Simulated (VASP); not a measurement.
# WSe2 in VASP: relaxation of the atoms with PBE+D3(BJ)

Aim: the relaxation of the atoms of WSe2 with PBE+D3(BJ).

Everything below comes from runs of VASP 6.6.1. Logs are shortened: lines on timing, memory, paths and dates and some standing lists are left out, and cuts for length are marked.

### 1 The cell of the first run

The cell holds a slab with vacuum, 12 atoms: a = 3.279 Å, b = 3.279 Å, c = 39.552 Å, α = 90.00°, β = 90.00°, γ = 120.00°.

### 2 Relaxation of the atoms, PBE+D3(BJ)

Input file INCAR:

```
SYSTEM = WSe2
  ALGO = Normal
  DIPOL = 0.5 0.5 0.500
  EDIFF = 1E-7
  EDIFFG = -0.03
  ENCUT = 520
  GGA = PE
  IBRION = 2
  IDIPOL = 3
  ISIF = 2
  ISMEAR = 0
  IVDW = 12
  KPAR = 4
  LASPH = .True.
  LCHARG = .False.
  LDIPOL = .True.
  LREAL = .False.
  LWAVE = .False.
  NELM = 80
  NSW = 90
  PREC = Accurate
  SIGMA = 0.05
```

Input file KPOINTS:

```
k-points
0
Gamma
  9 9 1
  0 0 0
```

Input file POSCAR:

```
WSe2
1.0
    3.2790275646      0.0000000000      0.0000000000
   -1.6395137823      2.8397211706      0.0000000000
    0.0000000000      0.0000000000     39.5516618971
Se W
8 4
Selective dynamics
Direct
    0.3333333333      0.6666666667      0.2149087950  F F F
    0.3333333333      0.6666666667      0.3000820738  F F F
    0.6666666667      0.3333333333      0.3765785054  F F F
    0.6666666667      0.3333333333      0.4617517842  F F F
    0.3333333333      0.6666666667      0.5382482158  T T T
    0.3333333333      0.6666666667      0.6234214946  T T T
    0.6666666667      0.3333333333      0.6999179262  T T T
    0.6666666667      0.3333333333      0.7850912050  T T T
    0.6666666667      0.3333333333      0.2574954344  F F F
    0.3333333333      0.6666666667      0.4191651448  F F F
    0.6666666667      0.3333333333      0.5808348552  T T T
    0.3333333333      0.6666666667      0.7425045656  T T T
```

Potentials or basis: VASP PAW PBE potentials, release 64 (Se, W_sv).

Started as:

```sh
cat potpaw_PBE.64/Se/POTCAR potpaw_PBE.64/W_sv/POTCAR > POTCAR
mpirun -np 4 vasp_std > vasp.out
```

OUTCAR:

```text
SYSTEM = WSe2
   EDIFF = 1E-7
   EDIFFG = -0.03
   ENCUT = 520
   GGA = PE
   IBRION = 2
   ISIF = 2
   ISMEAR = 0
   IVDW = 12
   LASPH = .True.
   LREAL = .False.
   NELM = 80
   NSW = 90
   PREC = Accurate
 IVDW          = 12

 ion  position               nearest neighbor table
   1  0.333  0.667  0.215-   9 2.53   9 2.53   9 2.53
   2  0.333  0.667  0.300-   9 2.53   9 2.53   9 2.53
   3  0.667  0.333  0.377-  10 2.53  10 2.53  10 2.53
   4  0.667  0.333  0.462-  10 2.53  10 2.53  10 2.53
   5  0.333  0.667  0.538-  11 2.53  11 2.53  11 2.53
   6  0.333  0.667  0.623-  11 2.53  11 2.53  11 2.53
   7  0.667  0.333  0.700-  12 2.53  12 2.53  12 2.53
   8  0.667  0.333  0.785-  12 2.53  12 2.53  12 2.53
   9  0.667  0.333  0.257-   1 2.53   2 2.53   1 2.53   2 2.53   1 2.53   2 2.53
  10  0.333  0.667  0.419-   3 2.53   4 2.53   3 2.53   4 2.53   3 2.53   4 2.53
  11  0.667  0.333  0.581-   5 2.53   6 2.53   5 2.53   6 2.53   5 2.53   6 2.53
  12  0.333  0.667  0.743-   7 2.53   8 2.53   7 2.53   8 2.53   7 2.53   8 2.53

  LATTYP: Found a hexagonal cell.
 ALAT       =     3.2790275646
 C/A-ratio  =    12.0620095799

  Lattice vectors:

 A1 = (   3.2790275646,   0.0000000000,   0.0000000000)
 A2 = (  -1.6395137823,   2.8397211706,   0.0000000000)
 A3 = (   0.0000000000,   0.0000000000,  39.5516618971)

Analysis of symmetry for initial positions (statically):
=====================================================================
 Subroutine PRICEL returns:
 Original cell was already a primitive cell.

 Routine SETGRP: Setting up the symmetry group for a
 hexagonal supercell.

 Subroutine GETGRP returns: Found 12 space group operations
 (whereof 12 operations were pure point group operations)
 out of a pool of 24 trial point group operations.

The static configuration has the point symmetry D_3d.

Analysis of symmetry for dynamics (positions and initial velocities):
=====================================================================
 Subroutine PRICEL returns:
 Original cell was already a primitive cell.

 Routine SETGRP: Setting up the symmetry group for a
 hexagonal supercell.

 Subroutine GETGRP returns: Found 12 space group operations
 (whereof 12 operations were pure point group operations)
 out of a pool of 24 trial point group operations.

The dynamic configuration has the point symmetry D_3d.

Analysis of constrained symmetry for selective dynamics:
=====================================================================
 Subroutine PRICEL returns:
 Original cell was already a primitive cell.

 Routine SETGRP: Setting up the symmetry group for a
 hexagonal supercell.

 Subroutine GETGRP returns: Found  6 space group operations
 (whereof  6 operations were pure point group operations)
 out of a pool of 24 trial point group operations.

The constrained configuration has the point symmetry C_3v.

 Subroutine INISYM returns: Found  6 space group operations
 (whereof  6 operations are pure point group operations),
 and found     1 'primitive' translations

----------------------------------------------------------------------------------------

                                     Primitive cell

  volume of cell :     368.2862

  direct lattice vectors                    reciprocal lattice vectors
     3.279027565  0.000000000  0.000000000     0.304968464  0.176073625  0.000000000
    -1.639513782  2.839721171  0.000000000     0.000000000  0.352147250  0.000000000
     0.000000000  0.000000000 39.551661897     0.000000000  0.000000000  0.025283388

  length of vectors
[... 127 lines left out ...]

 dipolmoment           0.000000      0.000000     -0.000000 electrons x Angstroem

--------------------------------------- Ionic step        1  -------------------------------------------

 number of electron     104.0000004 magnetization

 Free energy of the ion-electron system (eV)
  ---------------------------------------------------
  ext. energy  EPLUGINS =         0.00000000
  ---------------------------------------------------
  free energy    TOTEN  =       -86.22574038 eV

  energy without entropy =      -86.22574038  energy(sigma->0) =      -86.22574038

------------------------ aborting loop because EDIFF is reached ----------------------------------------

 Edisp (eV)   -5.27914

 E8    (eV) :    -2.3899

  FORCE on cell =-STRESS in cart. coord.  units (eV):
  Direction    XX          YY          ZZ          XY          YZ          ZX
  --------------------------------------------------------------------------------------
  -------------------------------------------------------------------------------------
  Total       0.65848     0.65848     0.80245    -0.00000     0.00000     0.00000
  in kB       2.86460     2.86460     3.49097    -0.00000     0.00000     0.00000
  external pressure =        3.07 kB  Pullay stress =        0.00 kB

 VOLUME and BASIS-vectors are now :
 -----------------------------------------------------------------------------
  energy-cutoff  :      520.00
  volume of cell :      368.29
      direct lattice vectors                 reciprocal lattice vectors
     3.279027565  0.000000000  0.000000000     0.304968464  0.176073625  0.000000000
    -1.639513782  2.839721171  0.000000000     0.000000000  0.352147250  0.000000000
     0.000000000  0.000000000 39.551661897     0.000000000  0.000000000  0.025283388

 POSITION                                       TOTAL-FORCE (eV/Angst)
 -----------------------------------------------------------------------------------
     -0.00000      1.89315      8.50000         0.000000      0.000000     -0.079002
     -0.00000      1.89315     11.86874        -0.000000     -0.000000      0.066437
      1.63951      0.94657     14.89431        -0.000000      0.000000     -0.045614
      1.63951      0.94657     18.26305        -0.000000      0.000000      0.047216
     -0.00000      1.89315     21.28861         0.000000      0.000000     -0.047216
     -0.00000      1.89315     24.65736        -0.000000      0.000000      0.045614
      1.63951      0.94657     27.68292         0.000000     -0.000000     -0.066438
      1.63951      0.94657     31.05166         0.000000      0.000000      0.079004
      1.63951      0.94657     10.18437        -0.000000      0.000000      0.008786
     -0.00000      1.89315     16.57868         0.000000     -0.000000      0.000711
      1.63951      0.94657     22.97298        -0.000000      0.000000     -0.000711
     -0.00000      1.89315     29.36729         0.000000     -0.000000     -0.008785
 -----------------------------------------------------------------------------------
    total drift:                                0.000000     -0.000000     -0.000000

  FREE ENERGIE OF THE ION-ELECTRON SYSTEM (eV)
  ---------------------------------------------------
  free  energy   TOTEN  =       -91.5048771735 eV

  energy  without entropy=      -91.5048771735  energy(sigma->0) =      -91.50487717

--------------------------------------- Ionic step        2  -------------------------------------------

 number of electron     104.0000004 magnetization

 dipolmoment           0.000000      0.000000      0.000045 electrons x Angstroem

 Free energy of the ion-electron system (eV)
  ---------------------------------------------------
  ext. energy  EPLUGINS =         0.00000000
  ---------------------------------------------------
  free energy    TOTEN  =       -86.22650166 eV

  energy without entropy =      -86.22650166  energy(sigma->0) =      -86.22650166

 E-fermi :   2.8720     XC(G=0):  -7.3256

 val. band max:        2.4950357157   @ k =   0.0000   0.0000   0.0000
 cond. band min:       3.6078333636   @ k =   0.2222   0.1111   0.0000
 fundamental gap:      1.1127976479
 Fermi energy:         2.8720091790

 k-point     1 :       0.0000    0.0000    0.0000
  band No.  band energies     occupation
      1     -71.8051      2.00000
      2     -71.8047      2.00000
      3     -71.8017      2.00000
      4     -71.8017      2.00000
      5     -36.0559      2.00000
      6     -36.0546      2.00000
[... 769 lines left out ...]
     61       5.6107      0.00000
     62       5.6133      0.00000

------------------------ aborting loop because EDIFF is reached ----------------------------------------

 vacuum level on the upper side and lower side of the slab       (xc-potential included)        -0.008        -0.008

 Edisp (eV)   -5.27877

 E8    (eV) :    -2.3898

  FORCE on cell =-STRESS in cart. coord.  units (eV):
  Direction    XX          YY          ZZ          XY          YZ          ZX
  --------------------------------------------------------------------------------------
  -------------------------------------------------------------------------------------
  Total       0.53546     0.53546     0.47990     0.00000     0.00000     0.00000
  in kB       2.32945     2.32945     2.08775     0.00000     0.00000     0.00000
  external pressure =        2.25 kB  Pullay stress =        0.00 kB

 VOLUME and BASIS-vectors are now :
 -----------------------------------------------------------------------------
  energy-cutoff  :      520.00
  volume of cell :      368.29
      direct lattice vectors                 reciprocal lattice vectors
     3.279027565  0.000000000  0.000000000     0.304968464  0.176073625  0.000000000
    -1.639513782  2.839721171  0.000000000     0.000000000  0.352147250  0.000000000
     0.000000000  0.000000000 39.551661897     0.000000000  0.000000000  0.025283388

 POSITION                                       TOTAL-FORCE (eV/Angst)
 -----------------------------------------------------------------------------------
     -0.00000      1.89315      8.50000        -0.000000      0.000000     -0.079003
     -0.00000      1.89315     11.86874        -0.000000     -0.000000      0.066446
      1.63951      0.94657     14.89431         0.000000      0.000000     -0.045609
      1.63951      0.94657     18.26305        -0.000000      0.000000      0.046241
     -0.00000      1.89315     21.28633        -0.000000     -0.000000     -0.007004
     -0.00000      1.89315     24.65956        -0.000000      0.000000      0.004177
      1.63951      0.94657     27.67971         0.000000      0.000000     -0.013394
      1.63951      0.94657     31.05547        -0.000000      0.000000      0.006659
      1.63951      0.94657     10.18437         0.000000     -0.000000      0.008780
     -0.00000      1.89315     16.57868         0.000000      0.000000      0.000455
      1.63951      0.94657     22.97295        -0.000000      0.000000     -0.001191
     -0.00000      1.89315     29.36687         0.000000     -0.000000      0.013442
 -----------------------------------------------------------------------------------
    total drift:                               -0.000000      0.000000     -0.000035

  FREE ENERGIE OF THE ION-ELECTRON SYSTEM (eV)
  ---------------------------------------------------
  free  energy   TOTEN  =       -91.5052732289 eV

  energy  without entropy=      -91.5052732289  energy(sigma->0) =      -91.50527323

 reached required accuracy - stopping structural energy minimisation

 vacuum level on the upper side and lower side of the slab         7.278         7.277
```

Run time: 2.8 min. Hardware: 4 MPI ranks of Intel Xeon Platinum 8488C (Sapphire Rapids), shared host; peak memory 0.56 GiB.

What came out:

| Property | Result |
| --- | --- |
| Free energy | -91.5053 eV |
| Energy gained by relaxing | 0.0 meV/atom |
| Ionic steps | 2 |
| Band gap on the k mesh | 1.11 eV (least direct gap 1.59 eV) |
| Dispersion energy per atom | -0.440 eV |

Step by step:
| step | energy change (eV) | largest force on free atoms (eV/Å) | pressure (GPa) |
| --- | --- | --- | --- |
| 1 | 0.0000 | 0.0790 | 0.31 |
| 2 | -0.0004 | 0.0134 | 0.22 |

Final structure:
```yaml
crystal:
  lattice:
    - [3.27903, 0.00000, 0.00000]
    - [-1.63951, 2.83972, 0.00000]
    - [0.00000, 0.00000, 39.55166]
  atoms:
    - { symbol: Se, position: [0.33333, 0.66667, 0.21491] }
    - { symbol: Se, position: [0.33333, 0.66667, 0.30008] }
    - { symbol: Se, position: [0.66667, 0.33333, 0.37658] }
    - { symbol: Se, position: [0.66667, 0.33333, 0.46175] }
    - { symbol: Se, position: [0.33333, 0.66667, 0.53819] }
    - { symbol: Se, position: [0.33333, 0.66667, 0.62348] }
    - { symbol: Se, position: [0.66667, 0.33333, 0.69984] }
    - { symbol: Se, position: [0.66667, 0.33333, 0.78519] }
    - { symbol: W, position: [0.66667, 0.33333, 0.25750] }
    - { symbol: W, position: [0.33333, 0.66667, 0.41917] }
    - { symbol: W, position: [0.66667, 0.33333, 0.58083] }
    - { symbol: W, position: [0.33333, 0.66667, 0.74249] }
```

Levels at points of the mesh, in eV from the valence-band top:
| k point | band 49 | band 50 | band 51 | band 52 | band 53 | band 54 | band 55 | band 56 |
| --- | --- | --- | --- | --- | --- | --- | --- | --- |
| (0.00, 0.00, 0.00) | -1.00 | -0.44 | -0.14 | 0.00 | 2.67 | 2.67 | 2.68 | 2.68 |

Caveat: spin-orbit coupling is left out, which moves the levels of the heavy elements.
